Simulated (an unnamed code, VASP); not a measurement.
Two plane-wave programs on BaTiO3

INCAR

```
SYSTEM = BaTiO3
ALGO = Normal
EDIFF = 1E-6
ENCUT = 910
GGA = PS
GGA_COMPAT = .False.
ISIF = 2
ISMEAR = -1
LASPH = .True.
LCHARG = .False.
LDAU = .True.
LDAUJ = 0 0 0
LDAUL = -1 2 -1
LDAUPRINT = 1
LDAUTYPE = 2
LDAUU = 0 1 0
LMAXMIX = 4
LREAL = .False.
LWAVE = .False.
NBANDS = 28
NELM = 200
PREC = Accurate
SIGMA = 0.05
```

File KPOINTS:

```
k-points
0
Gamma
  7 7 7
  0 0 0
```

POSCAR

```
BaTiO3
1.0
    4.0060000000      0.0000000000      0.0000000000
    0.0000000000      4.0060000000      0.0000000000
    0.0000000000      0.0000000000      4.0060000000
Ba Ti O
1 1 3
Direct
    0.5000000000      0.5000000000      0.5000000000
    0.0000000000      0.0000000000      0.0000000000
    0.0000000000      0.0000000000      0.5000000000
    0.0000000000      0.5000000000      0.0000000000
    0.5000000000      0.0000000000      0.0000000000
```

input.yaml

```yaml
crystal:
  lattice:
    - [4.006, 0.0, 0.0]
    - [0.0, 4.006, 0.0]
    - [0.0, 0.0, 4.006]
  atoms:
    - { symbol: Ba, position: [0.5, 0.5, 0.5] }
    - { symbol: Ti, position: [0.0, 0.0, 0.0] }
    - { symbol: O, position: [0.0, 0.0, 0.5] }
    - { symbol: O, position: [0.0, 0.5, 0.0] }
    - { symbol: O, position: [0.5, 0.0, 0.0] }
hamiltonian:
  xc: pbesol
  pseudopotentials: { kind: paw }
  hubbard: { sites: [{ species: Ti, l: d, u_eff: 1.0 }] }
kpoints:
  mp_grid: { grid: [7, 7, 7] }
scf:
  occupations: { method: fermi_dirac, width: 0.05 }
  n_extra_bands: 12
output:
  forces: true
  stress: true
  eigenvalues: true
  dos: { projected: true, de: 0.05, nscf_kmesh: { grid: [11, 11, 11] } }
```

Alike in both runs: functional PBEsol; k mesh 7 × 7 × 7; occupations fermi-dirac, width 0.05 eV; no spin polarisation; Hubbard terms Ti d U = 1.0 eV.

```csv
,VASP,unnamed code
version,VASP 6.6.1,unnamed code
potentials or method,"VASP PAW PBE potentials, release 64 (Ba_sv, Ti_sv, O_h)",unnamed-code PAW
plane-wave cutoff (eV),910,420
valence electrons in the cell,40,40
task,single point,projected density of states
```

```csv
,VASP,unnamed code,unnamed code less VASP
gap on the k mesh at the Fermi level (eV),1.87,1.92,+0.054
least direct gap on the mesh (eV),1.96,1.98,+0.016
```

VASP's potentials were made for PBE, not for PBEsol. The programs project onto different local orbitals, so the same U acts differently, and such runs can settle in different states.

Neither program's run includes spin-orbit coupling. Noted on VASP's run: the cutoff is short for stress, so the pressure is rough. Noted on the unnamed code's run: odd divisions of the mesh miss points on the zone boundary, where band edges often lie, so the gap on the mesh can be too wide.

Run times:

- unnamed code: 7.4 s of wall time on 1 thread of an Intel Xeon at 2.3 GHz, started by `dft run input.yaml --threads 1 --pin off --max-ram 3584MiB --backend cpu --events-out ev --progress --plain --runs-dir out`.

Each time is that of a single run on a host shared with other jobs, which can slow it. A run may also have computed things that aren't shown. The unnamed code was a development build. These times show the scale of the cost.
